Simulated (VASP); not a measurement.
Runs of VASP 6.6.1 on Ga. The structure is that of space group I4/mmm (No. 139), or close to it. The cells are those of the table. 

| cell | gap on the mesh (eV) | pressure (GPa) |
| --- | --- | --- |
| a = 3.002 Å, angles 124.2, 124.2, 82.8°, 1 atom | none | (a) |
| a = 3.044 Å, angles 125.1, 125.1, 81.4°, 1 atom | none | -1.4 |
| a = 2.969 Å, angles 123.5, 123.5, 84.0°, 1 atom | none | (b) |
| a = 3.035 Å, angles 124.9, 124.9, 81.7°, 1 atom | none | -1.1 |
| a = 3.019 Å, angles 124.6, 124.6, 82.3°, 1 atom | none | -0.6 |

Alike in all rows: task single point; level PBEsol; potentials or basis VASP PAW PBE potentials, release 64 (Ga_d); no spin polarisation; k mesh 24 × 24 × 24; cutoff (eV) 520; smearing gaussian 0.15 eV.

Fill in the values left out.

(a) -0.1; (b) 1.2.

Caveats: the PAW data sets were made with another functional, which shifts forces and pressure a little.

A k mesh can miss the band edges, and the runs leave out spin-orbit coupling on Ga.

A gap of «none» marks levels without a gap at the run's occupations.

Cost: 5 timed runs behind this (PBEsol single point) needed 2.2 to 2.5 min of wall time each (median 2.5 min), on one MPI rank of Intel Xeon Platinum 8259CL (Skylake/Cascade Lake). Launch command: `mpirun -np 1 vasp_std > vasp.out`. The hosts were shared with other jobs, which can slow a run.
